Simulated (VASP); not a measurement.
Here is a VASP 6.6.1 calculation.

Contents of INCAR:

```
SYSTEM = Si8HC
ALGO = Normal
DIPOL = 0.5 0.5 0.330
EDIFF = 1E-7
ENCUT = 520
IDIPOL = 3
ISIF = 2
ISMEAR = 0
ISPIN = 2
LASPH = .TRUE.
LCHARG = .TRUE.
LDIPOL = .TRUE.
LELF = .TRUE.
LORBIT = 11
LREAL = .FALSE.
LVACPOTAV = .TRUE.
LVHAR = .TRUE.
LWAVE = .FALSE.
MAGMOM = 0 0 0 0 0 0 0 0 1 0
NBANDS = 34
NELM = 150
PREC = Accurate
SIGMA = 0.05
```

The input KPOINTS:

```
k-points
0
G
  7 4 1
  0 0 0
```

File POSCAR:

```
Si8HC
1.0
    3.8016851341      0.0000000000      0.0000000000
    0.0000000000      6.2886938855      0.0000000000
    0.0000000000      0.0000000000     20.7958973402
Si C H
8 1 1
Direct
    0.0000000000      0.9369639535      0.1923456312
    0.0000000000      0.5630360465      0.1923456312
    0.5000000000      0.4369639535      0.2451181540
    0.5000000000      0.0630360465      0.2451181540
    0.5000000000      0.9330298456      0.3512004366
    0.5000000000      0.5669701544      0.3512004366
    0.0000000000      0.4261576321      0.3941112618
    0.0000000000      0.0738423679      0.3941112618
    0.3333333333      1.2594909654      0.4424910316
    0.3333333333      1.2594909654      0.4957131249
```

Potentials or basis: VASP PAW LDA potentials, release 64 (Si, C, H).

Command:

```sh
$ cat potpaw_LDA.64/Si/POTCAR potpaw_LDA.64/C/POTCAR potpaw_LDA.64/H/POTCAR > POTCAR
$ mpirun -np 1 vasp_std > vasp.out
```

**Question.** Predict the net moment.

**Answer.** 0.00 μB per cell.

**Question.** Predict the largest force.

**Answer.** 2.364 eV/Å.

Forces in eV/Å, atoms in the order of the input:
```
Si  -0.034 -0.559  0.548
Si  -0.045  0.561  0.547
Si   0.119  0.007 -0.621
Si   0.106  0.000 -0.643
Si  -0.159 -0.305 -0.410
Si  -0.118  0.344 -0.493
Si   1.046  0.542  0.430
Si   1.288 -0.368  0.607
C   -2.356 -0.195  0.001
H    0.154 -0.028  0.034
```

Time and hardware: the LDA single point behind this (10 atoms in its input) needed 12 min (wall time) on one MPI rank of Intel Xeon 6975P-C (Granite Rapids). The host was shared with other jobs.
